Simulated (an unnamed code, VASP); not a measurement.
W: VASP beside the unnamed code

Contents of INCAR:

```
ALGO     = Normal         # electronic algorithm
EDIFF    = 1E-6           # SCF threshold, eV
ENCUT    = 500            # plane-wave cutoff, eV
GGA      = PE             # functional
GGA_COMPAT= False        
ISIF     = 2              # what is computed and relaxed
ISMEAR   = 0              # smearing method
LASPH    = True           # aspherical terms in the spheres
LCHARG   = False          # write CHGCAR
LMAXMIX  = 4              # l up to which the mixer works
LORBIT   = 11             # projections on sites
LORBMOM  = True         
LREAL    = False          # projectors in reciprocal space
LSORBIT  = True           # spin-orbit coupling
LWAVE    = False          # write WAVECAR
MAGMOM   = 0 0 0          # initial moments
NBANDS   = 25             # bands
NELM     = 200            # most SCF steps
PREC     = Accurate       # precision mode
SIGMA    = 0.1            # smearing width, eV
```

KPOINTS

```
k-points
0
Gamma
  18 18 18
```

File POSCAR:

```
W
1.0
   -1.5923396587      1.5923396587      1.5923396587
    1.5923396587     -1.5923396587      1.5923396587
    1.5923396587      1.5923396587     -1.5923396587
W
1
Direct
    0.0000000000      0.0000000000      0.0000000000
```

Input for the unnamed code:

```yaml
crystal:
  lattice:
    - [-1.5923396587, 1.5923396587, 1.5923396587]
    - [1.5923396587, -1.5923396587, 1.5923396587]
    - [1.5923396587, 1.5923396587, -1.5923396587]
  atoms:
    - { symbol: W, position: [0.0, 0.0, 0.0] }
basis:
  ecutwfc: 420
kpoints:
  mp_grid: { grid: [18, 18, 18] }
  band_path:
    path:
      - [[0.0, 0.0, 0.0], [0.5, -0.5, 0.5], [0.0, 0.0, 0.5], [0.0, 0.0, 0.0], [0.25, 0.25, 0.25], [0.5, -0.5, 0.5]]
      - [[0.25, 0.25, 0.25], [0.0, 0.0, 0.5]]
    npoints: 10
hamiltonian:
  xc: pbe
scf:
  occupations: { method: gaussian, width: 0.1 }
  n_extra_bands: 12
output:
  forces: true
  stress: true
  eigenvalues: true
  dos: { projected: false, de: 0.02, nscf_kmesh: { grid: [27, 27, 27] } }
magnetization:
  noncollinear: true
  spin_orbit: true
```

Alike in both runs: task single point; functional PBE; k mesh 18 × 18 × 18; occupations gaussian, width 0.1 eV; non-collinear spin, spin-orbit coupling.

|  | VASP | unnamed code |
| --- | --- | --- |
| version | VASP 6.6.1 | unnamed code |
| potentials or method | VASP PAW PBE potentials, release 64 (W_sv) | plane waves, PAW |
| plane-wave cutoff (eV) | 500 | 420 |
| valence electrons in the cell | 14 | 14 |

|  | VASP | unnamed code | unnamed code less VASP |
| --- | --- | --- | --- |
| pressure (GPa) | 1.2 | 0.0 | -1.19 |

How long it took:

- unnamed code: 32 s of wall time on 1 thread of an Intel Xeon at 2.3 GHz, started by `dft run input.yaml --threads 1 --pin off --max-ram 3072MiB --backend cpu --events-out ev --progress --plain --runs-dir out`.

Each run was timed once on a host shared with other jobs, which can slow it. A run may also have computed things that aren't shown. The unnamed code was a development build.
